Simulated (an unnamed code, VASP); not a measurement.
**Y2B3Br in VASP and in the unnamed code**

```
Br B Y
1.0
     3.89713    0.00000    0.00000
    -1.94857    3.37501    0.00000
     0.00000    0.00000   15.41520
Br B Y
2 6 4
Cartesian
  0.0000 0.0000 7.7076
  0.0000 0.0000 0.0000
  0.9872 2.8200 3.8538
  1.9486 2.2649 11.5614
  -0.9872 2.8200 3.8538
  0.9614 0.5551 11.5614
  0.0000 1.1101 3.8538
  2.9357 0.5551 11.5614
  1.9486 1.1250 5.5441
  0.0000 2.2500 13.2517
  1.9486 1.1250 2.1635
  0.0000 2.2500 9.8711
```

Alike in both runs: functional r2SCAN; k mesh 9 × 9 × 2; no spin polarisation.

The unnamed code relaxed the structure, and its values are those at the end. VASP's run is a single point on that final structure, the one shown.

|  | VASP | unnamed code |
| --- | --- | --- |
| version | VASP 6.6.1 | unnamed code |
| potentials or method | VASP PAW PBE potentials, release 64 (Br, B, Y_sv) | PAW plane waves |
| plane-wave cutoff (eV) | 520 | 500 |
| occupations | fermi-dirac, width 0.1 eV | fermi-dirac |
| valence electrons in the cell | 76 | 76 |

|  | VASP | unnamed code | unnamed code less VASP |
| --- | --- | --- | --- |
| pressure (GPa) | -2.9 | -2.9 | +0.03 |
| rms of the force components (eV/Å) | 0.003 | 0.001 | -0.0018 |

VASP's potentials were made for PBE, not for r2SCAN. The unnamed code's warnings: stress scf threshold loose, structure snapped to symmetry.

Cost of the runs:

|  | VASP | unnamed code |
| --- | --- | --- |
| wall time | not given | 122 s |
| run on | 1 core | 2 threads |
| processor | AMD EPYC 9R45 (Zen 5) | Arm Neoverse V2 |
| launch command | `mpirun -np 1 vasp_std > vasp.out` | `dft run input.yaml --threads 2 --pin off --max-ram 3584MiB --backend cpu --events-out ev --progress --plain --runs-dir out` |

Each run was timed once on a shared host, so it is rough. The unnamed code's time covers its whole relaxation, of 5 steps. The unnamed code was a development build. These times show the scale of the cost.
